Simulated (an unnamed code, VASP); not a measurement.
As2I in VASP and in the unnamed code

```
As I
1.0
     1.81618    1.04857    7.70992
    -1.81618    1.04857    7.70992
     0.00000   -2.09715    7.70992
As I
2 1
Direct
  0.80368 0.80368 0.80368
  0.19632 0.19632 0.19632
  0.00000 0.00000 0.00000
```

Alike in both runs: functional PBE; k mesh 12 × 12 × 12; occupations gaussian, width 0.1 eV; no spin polarisation.

The unnamed code relaxed the structure, and its values are those at the end. VASP's run is a single point on that final structure, the one shown.

```csv
,VASP,unnamed code
version,VASP 6.6.1,unnamed code
potentials or method,"VASP PAW PBE potentials, release 64 (As, I)","scalar-relativistic, plane waves, PAW"
plane-wave cutoff (eV),520,420
valence electrons in the cell,17,47
```

```tsv
	VASP	unnamed code	unnamed code less VASP
gap on the k mesh at the Fermi level (eV)	none	none	-
pressure (GPa)	0.2	0.0	-0.15
rms of the force components (eV/Å)	0.041	0.003	-0.0378
```

A gap of «none» marks a metal or a gap that the smearing closes. VASP's potentials hold 17 valence electrons a cell and the unnamed code's 47, so a difference there can come from the potentials and not from the codes.

Spin-orbit coupling is off throughout.

Run times:

|  | VASP | unnamed code |
| --- | --- | --- |
| wall time | not given | 89 s |
| run on | 1 core | 1 thread |
| processor | Intel Xeon Platinum 8488C (Sapphire Rapids) | Intel Xeon at 2.6 GHz (Ice Lake) |
| launch command | `mpirun -np 1 vasp_std > vasp.out` | `dft run input.yaml --threads 1 --pin off --max-ram 2560MiB --backend cpu --events-out ev --progress --plain --runs-dir out` |

Each time is that of a single run on a host shared with other jobs, which can slow it. The unnamed code's time covers its whole relaxation, of 5 steps. The unnamed code was a development build. These times show the scale of the cost.
